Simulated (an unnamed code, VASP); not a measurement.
# Two plane-wave programs on MgZn5O6

Contents of INCAR:

```
SYSTEM = MgZn5O6
PREC     = Accurate       ! precision mode
ENCUT    = 520            ! plane-wave cutoff, eV
EDIFF    = 1E-6           ! SCF threshold, eV
ISMEAR   = 0              ! smearing method
SIGMA    = 0.1            ! smearing width, eV
LREAL    = .False.        ! projectors in reciprocal space
LASPH    = .True.         ! aspherical terms in the spheres
NELM     = 100            ! most SCF steps
ALGO     = Normal         ! electronic algorithm
ISIF     = 2              ! what is computed and relaxed
LWAVE    = .False.        ! write WAVECAR
LCHARG   = .False.        ! write CHGCAR
GGA      = PE             ! functional
NBANDS   = 61             ! bands
```

KPOINTS

```
regular mesh
0
Gamma
  6 6 2
  0 0 0
```

The input POSCAR:

```
MgZn5O6
1.0
    3.2708702000      0.0000000000      0.0000000000
    0.0000000000      3.2708702000      0.0000000000
    0.0000000000      0.0000000000     13.7851637000
Mg Zn O
1 5 6
Direct
    0.0000000000      0.0000000000      0.5000000000
    0.0000000000      0.0000000000      0.8328970000
    0.5000000000      0.5000000000      0.0000000000
    0.0000000000      0.0000000000      0.1671030000
    0.5000000000      0.5000000000      0.3343060000
    0.5000000000      0.5000000000      0.6656940000
    0.5000000000      0.0000000000      0.0835540000
    0.0000000000      0.5000000000      0.2506190000
    0.5000000000      0.0000000000      0.4183920000
    0.0000000000      0.5000000000      0.5816080000
    0.5000000000      0.0000000000      0.7493810000
    0.0000000000      0.5000000000      0.9164460000
```

Input for the unnamed code:

```yaml
crystal:
  lattice:
    - [3.2708702, 0.0, 0.0]
    - [0.0, 3.2708702, 0.0]
    - [0.0, 0.0, 13.7851637]
  atoms:
    - { symbol: Mg, position: [0.0, 0.0, 0.5] }
    - { symbol: Zn, position: [0.0, 0.0, 0.832897] }
    - { symbol: Zn, position: [0.5, 0.5, 0.0] }
    - { symbol: Zn, position: [0.0, 0.0, 0.167103] }
    - { symbol: Zn, position: [0.5, 0.5, 0.334306] }
    - { symbol: Zn, position: [0.5, 0.5, 0.665694] }
    - { symbol: O, position: [0.5, 0.0, 0.083554] }
    - { symbol: O, position: [0.0, 0.5, 0.250619] }
    - { symbol: O, position: [0.5, 0.0, 0.418392] }
    - { symbol: O, position: [0.0, 0.5, 0.581608] }
    - { symbol: O, position: [0.5, 0.0, 0.749381] }
    - { symbol: O, position: [0.0, 0.5, 0.916446] }
basis:
  ecutwfc: 420
kpoints:
  mp_grid: { grid: [6, 6, 2] }
hamiltonian:
  xc: pbe
scf:
  occupations: { method: gaussian, width: 0.1 }
  lower_state_search: "off"
output:
  forces: true
  stress: true
  eigenvalues: true
```

Alike in both runs: task single point; functional PBE; k mesh 6 × 6 × 2; occupations gaussian, width 0.1 eV; no spin polarisation.

|  | VASP | unnamed code |
| --- | --- | --- |
| version | VASP 6.6.1 | unnamed code |
| potentials or method | VASP PAW PBE potentials, release 64 (Mg, Zn, O) | scalar-relativistic, plane waves, PAW |
| plane-wave cutoff (eV) | 520 | 420 |
| valence electrons in the cell | 98 | 106 |

```csv
,VASP,unnamed code,unnamed code less VASP
gap on the k mesh at the Fermi level (eV),0.94,0.96,+0.015
least direct gap on the mesh (eV),0.94,0.96,+0.015
pressure (GPa),0.6,0.0,-0.62
rms of the force components (eV/Å),0.018,0.001,-0.0175
```

Atom by atom the forces differ by 0.018 eV/Å (rms over components). VASP's potentials hold 98 valence electrons a cell and the unnamed code's 106, so a difference there can come from the potentials and not from the codes.

Cost of the runs:

|  | unnamed code | VASP |
| --- | --- | --- |
| wall time | 4.2 s | not given |
| run on | 4 threads | 1 core |
| processor | Intel Xeon 6975P-C (Granite Rapids) | Intel Xeon Platinum 8259CL (Skylake/Cascade Lake) |
| launch command | `dft run input.yaml --threads 4 --pin off --max-ram 8192MiB --backend cpu --events-out ev --progress --plain --runs-dir out` | `mpirun -np 1 vasp_std > vasp.out` |

Each run was timed once on a shared host, so it is rough. A time includes anything else that the run computed. The unnamed code was a development build.
